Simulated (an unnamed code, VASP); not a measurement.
## Two plane-wave programs on GaN

Contents of INCAR:

```
  PREC = Accurate
  ENCUT = 600
  EDIFF = 1E-6
  ISMEAR = 0
  SIGMA = 0.02
  LREAL = False
  LASPH = True
  NELM = 80
  ALGO = Normal
  ISIF = 3
  LWAVE = False
  LCHARG = False
  GGA = CA
  IBRION = 2
  NSW = 80
  EDIFFG = -0.005
```

Contents of KPOINTS:

```
regular mesh
0
Gamma
  21 21 12
```

File POSCAR:

```
GaN
1.0
    3.1800000000      0.0000000000      0.0000000000
   -1.5900000000      2.7539607840      0.0000000000
    0.0000000000      0.0000000000      5.1660000000
Ga N
2 2
Direct
    0.3333333333      0.6666666667      0.0000000000
    0.6666666667      0.3333333333      0.5000000000
    0.3333333333      0.6666666667      0.3750000000
    0.6666666667      0.3333333333      0.8750000000
```

Input for the unnamed code:

```yaml
crystal:
  lattice:
    - [3.18, 0.0, 0.0]
    - [-1.59, 2.753960784, 0.0]
    - [0.0, 0.0, 5.166]
  atoms:
    - { symbol: Ga, position: [0.3333333333, 0.6666666667, 0.0] }
    - { symbol: Ga, position: [0.6666666667, 0.3333333333, 0.5] }
    - { symbol: "N", position: [0.3333333333, 0.6666666667, 0.375] }
    - { symbol: "N", position: [0.6666666667, 0.3333333333, 0.875] }
scf:
  occupations: { method: gaussian, width: 0.02 }
output:
  forces: true
  stress: true
  eigenvalues: true
kpoints:
  mp_grid: { grid: [21, 21, 12] }
hamiltonian:
  xc: lda
relax:
  f_tol: 0.005
  adjacent_minimum: "off"
  cell: { stress_tol: 0.02 }
```

Alike in both runs: task relaxation of cell and atoms; functional LDA; k mesh 21 × 21 × 12; occupations gaussian, width 0.02 eV; no spin polarisation.

```csv
,VASP,unnamed code
version,VASP 6.6.1,unnamed code
potentials or method,"VASP PAW LDA potentials, release 64 (Ga_d, N)","scalar-relativistic, plane waves, PAW"
plane-wave cutoff (eV),600,420
valence electrons in the cell,36,36
```

|  | VASP | unnamed code | unnamed code less VASP |
| --- | --- | --- | --- |
| gap on the k mesh at the Fermi level, each at its own relaxed structure (eV) | 2.11 | 2.13 | +0.016 |
| relaxed volume (Å³/atom) | 11.10 | 11.05 | -0.052 |
| relaxed length of the cell vector where the two differ most in proportion (Å) | 5.147 | 5.138 | -0.0089 |

LDA's correlation is that of Perdew and Zunger in VASP and of Perdew and Wang (1992) in the unnamed code.

How long it took:

- unnamed code: 27 s of wall time on 8 threads of an Arm Neoverse V2, started by `dft run input.yaml --threads 8 --pin off --max-ram 20480MiB --backend cpu --events-out ev --progress --plain --runs-dir out`.

Each time is that of a single run on a host shared with other jobs, which can slow it. The unnamed code's time covers its whole relaxation, of 8 steps. The unnamed code was a development build. These times show the scale of the cost.
